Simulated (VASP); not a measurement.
Set up this calculation in VASP 6.6.1, as the native input.

```yaml
Task: single point
Functional: LDA
Potentials_or_basis: VASP PAW LDA potentials, release 64 (Th, Br)
Cutoff: 520 eV
k_mesh: 8 × 8 × 8
Occupations: gaussian, width 0.05 eV
Spin: no spin polarisation
Dipole_correction: no
Further_INCAR_settings: ALGO = Normal; EDIFF = 1e-07; NBANDS = 24
```

The structure of ThBr3 lies in POSCAR:

```
ThBr3
1.0
    0.0000000000      3.5468209986      3.5468209986
    3.5468209986      0.0000000000      3.5468209986
    3.5468209986      3.5468209986      0.0000000000
Th Br
1 3
Direct
    0.0000000000      0.0000000000      0.0000000000
    0.5000000000      0.5000000000      0.5000000000
    0.2500000000      0.2500000000      0.2500000000
    0.7500000000      0.7500000000      0.7500000000
```

These files were run (other wordings do the same):

INCAR

```
PREC = Accurate ; ENCUT = 520
EDIFF = 1E-7 ; ISMEAR = 0
SIGMA = 0.05 ; LREAL = F
LASPH = T ; NELM = 100
ALGO = Normal ; ISIF = 2
LWAVE = F ; LCHARG = F
GGA = CA ; NBANDS = 24
```

KPOINTS

```
Automatic mesh
0
Gamma
  8 8 8
```

Potentials or basis: VASP PAW LDA potentials, release 64 (Th, Br).

Command:

```console
$ cat potpaw_LDA.64/Th/POTCAR potpaw_LDA.64/Br/POTCAR > POTCAR
$ mpirun -np 1 vasp_std > vasp.out
```

It gave:

| Quantity | Value |
| --- | --- |
| Pressure | 3.7 GPa |
| Band gap on the k mesh | zero (an odd number of electrons rules out a gap without spin polarisation) |

Caveat: the cell stands under pressure; spin-orbit coupling is left out, which moves the levels of the heavy elements; an odd number of electrons without spin polarisation forces a metal; a magnetic or distorted state may lie lower.

Run time: 72 s on 1 thread of Intel(R) Xeon(R) Platinum 8488C (Sapphire Rapids) (shared host), peak memory 0.24 GiB.
